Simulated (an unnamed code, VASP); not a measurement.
Ge: VASP beside the unnamed code

```
Ge
1.0
     1.48805   -2.59469    0.00000
     1.48805    2.59469    0.00000
     0.00000    0.00000    4.72760
Ge
2
Direct
  0.66655 0.33345 0.25000
  0.33345 0.66655 0.75000
```

Alike in both runs: task single point; functional r2SCAN; k mesh 18 × 18 × 10; occupations gaussian, width 0.15 eV; no spin polarisation.

|  | VASP | unnamed code |
| --- | --- | --- |
| version | VASP 6.6.1 | unnamed code |
| potentials or method | VASP PAW PBE potentials, release 64 (Ge_d) | scalar-relativistic, plane waves, PAW |
| plane-wave cutoff (eV) | 520 | 500 |
| valence electrons in the cell | 28 | 28 |

```tsv
	VASP	unnamed code	unnamed code less VASP
gap on the k mesh at the Fermi level (eV)	none	none	-
pressure (GPa)	1.7	1.9	+0.18
traceless stress, the component that is largest in VASP (GPa)	0.19	0.19	-0.005
```

VASP's potentials were made for PBE, not for r2SCAN. A gap of «none» marks a metal or a gap that the smearing closes. With one functional, cell and mesh, what is left measures potentials, basis and numerics.
